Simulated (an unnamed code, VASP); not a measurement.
# Se in VASP and in the unnamed code

```
CELL_PARAMETERS angstrom
4.36620 0.00000 0.00000
-2.18310 3.78124 0.00000
0.00000 0.00000 4.95360
ATOMIC_POSITIONS crystal
Se 0.22540 0.00000 0.33333
Se 0.00000 0.22540 0.66667
Se 0.77460 0.77460 0.00000
```

Alike in both runs: task relaxation of cell and atoms; functional revPBE; k mesh 5 × 5 × 4; occupations fermi-dirac, width 0.05 eV; no spin polarisation.

|  | VASP | unnamed code |
| --- | --- | --- |
| version | VASP 6.6.1 | unnamed code |
| potentials or method | VASP PAW PBE potentials, release 64 (Se), cutoff 600 eV | plane waves (420 eV) with PAW, scalar-relativistic |
| valence electrons in the cell | 18 | 48 |

```csv
,VASP,unnamed code,unnamed code less VASP
relaxed volume (Å³/atom),59.97,58.48,-1.487
relaxed cell length with the largest relative difference (Å),6.452,6.372,-0.0806
```

VASP's potentials were made for PBE, not for revPBE. VASP's potentials hold 18 valence electrons a cell and the unnamed code's 48, so a difference there can come from the potentials and not from the codes.

Noted on VASP's run: the volume moved by over 15 %.
